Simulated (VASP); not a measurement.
Runs of VASP 6.6.1 on RaTe. The structure is that of space group Fm-3m (No. 225), or close to it. The cells are those of the table. 

```csv
cell,k mesh,smearing,gap on the mesh (eV),pressure (GPa)
"a = 5.528 Å, angles 60.0°, 2 atoms",4 × 4 × 4,gaussian 0.05 eV,(b),-3.6
"a = 5.140 Å, angles 60.0°, 2 atoms",6 × 6 × 6,methfessel-paxton 0.025 eV,1.90,0.0
"a = 5.070 Å, angles 60.0°, 2 atoms",6 × 6 × 6,gaussian 0.05 eV,1.82,(c)
"a = 5.140 Å, angles 60.0°, 2 atoms",6 × 6 × 6,gaussian 0.05 eV,1.90,0.0
"a = 5.484 Å, angles 60.0°, 2 atoms",4 × 4 × 4,gaussian 0.05 eV,1.70,-3.4
"a = 5.105 Å, angles 60.0°, 2 atoms",6 × 6 × 6,gaussian 0.05 eV,(a),(d)
"a = 5.209 Å, angles 60.0°, 2 atoms",4 × 4 × 4,gaussian 0.05 eV,1.96,-1.0
"a = 5.140 Å, angles 60.0°, 2 atoms",4 × 4 × 4,gaussian 0.05 eV,1.89,0.0
```

Alike in all rows: task single point; level PBE; potentials or basis VASP PAW PBE potentials, release 64 (Ra_sv, Te); no spin polarisation; cutoff (eV) 500.

Fill in the values left out.

(a) 1.86; (b) 1.64; (c) 1.2; (d) 0.5.

Caveats: spin-orbit coupling is left out, which moves the levels of the heavy elements; the cell stands under tension (at least some runs).

A k mesh can miss the band edges, and the runs leave out spin-orbit coupling on Ra, Te.

Cost: 8 timed runs behind this (PBE single point; inputs of 2 atoms) took 24 to 39 s of wall time each (median 33 s), on one MPI rank of Intel Xeon Platinum 8259CL (Skylake/Cascade Lake). Launch command: `mpirun -np 1 vasp_std > vasp.out`. The hosts were shared, so the times are rough.
